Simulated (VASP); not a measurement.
# CsTiAlO4: electric field gradients with r2SCAN

CsTiAlO4:

```
CELL_PARAMETERS angstrom
-2.91082 4.58101 5.07224
2.91082 -4.58101 5.07224
2.91082 4.58101 -5.07224
ATOMIC_POSITIONS crystal
Cs 0.45151 0.95151 0.50000
Cs 0.04833 0.04833 0.00000
Ti 0.46930 0.66855 0.80075
Ti 0.86779 0.66855 0.19925
Al 0.64269 0.33078 0.31190
Al 0.01888 0.33078 0.68810
O 0.01928 0.49656 0.01202
O 0.01928 0.00726 0.52272
O 0.48455 0.49656 0.47728
O 0.48455 0.00726 0.98798
O 0.74770 0.49676 0.25094
O 0.24582 0.49676 0.74906
O 0.82493 0.32493 0.50000
O 0.67539 0.67539 0.00000
```

```
Program                : VASP 6.6.1
Task                   : electric field gradients
Functional             : r2SCAN
Potentials or basis    : VASP PAW PBE potentials, release 64 (Cs_sv, Ti_sv, Al, O)
Cutoff                 : 520 eV
k mesh                 : 5 × 5 × 5
Occupations            : fermi-dirac, width 0.02 eV
Spin                   : no spin polarisation
Dipole correction      : no
Further INCAR settings : ALGO = Normal; EDIFF = 1e-08; NBANDS = 61
```

| Item | Value |
| --- | --- |
| Pressure | -2.4 GPa |
| Largest force | 0.169 eV/Å |
| Band gap on the k mesh | 4.42 eV (least direct gap 4.44 eV) |
| Largest electric field gradient by atom | Cs +18.6, +24.5; Ti +20.1; Al -15.5; O +19.0, +18.9, +37.7, +14.7 (each value once) V/Å² |

Forces in eV/Å, atoms in the order of the input:
```
Cs   0.000  0.000 -0.055
Cs   0.000  0.000  0.066
Ti   0.000 -0.109 -0.101
Ti   0.000  0.109 -0.101
Al   0.000 -0.046  0.026
Al   0.000  0.046  0.026
O   -0.003 -0.169  0.011
O    0.003 -0.169  0.011
O   -0.003  0.169  0.011
O    0.003  0.169  0.011
O    0.000  0.080  0.069
O    0.000 -0.080  0.069
O    0.000  0.000 -0.031
O    0.000  0.000 -0.016
```

Stress tensor (GPa, compression positive):
```
-2.62  0.00  0.00
 0.00 -2.17  0.00
 0.00  0.00 -2.56
```

Levels at points of the mesh, in eV from the valence-band top:
| k point | band 45 | band 46 | band 47 | band 48 | band 49 | band 50 | band 51 | band 52 |
| --- | --- | --- | --- | --- | --- | --- | --- | --- |
| (0.00, 0.00, 0.00) | -0.78 | -0.27 | -0.17 | -0.16 | 4.47 | 4.58 | 4.74 | 5.01 |

Electric field gradients, principal values (V/Å²):
| atom | least | middle | greatest (by size) |
| --- | --- | --- | --- |
| 1 Cs | -5.744 | -12.848 | 18.591 |
| 2 Cs | -8.492 | -15.987 | 24.480 |
| 3 Ti | -5.323 | -14.822 | 20.145 |
| 4 Ti | -5.323 | -14.822 | 20.145 |
| 5 Al | 6.366 | 9.175 | -15.541 |
| 6 Al | 6.366 | 9.175 | -15.541 |
| 7 O | -8.368 | -10.589 | 18.958 |
| 8 O | -8.368 | -10.588 | 18.957 |
| 9 O | -8.366 | -10.591 | 18.957 |
| 10 O | -8.365 | -10.590 | 18.955 |
| 11 O | -8.601 | -10.310 | 18.911 |
| 12 O | -8.601 | -10.308 | 18.909 |
| 13 O | -18.043 | -19.677 | 37.721 |
| 14 O | -6.039 | -8.706 | 14.745 |

Run time: 44 min on 1 thread of Intel(R) Xeon(R) Platinum 8488C (Sapphire Rapids), with other jobs on the host, peak memory 0.72 GiB.

Caveat: without QUAD_EFG the Cq values of the log hold for a quadrupole moment of 1 mb, not for the nuclei; the PAW data sets were made with another functional, which shifts forces and pressure a little; spin-orbit coupling is left out, which moves the levels of the heavy elements. A k mesh can miss the band edges.
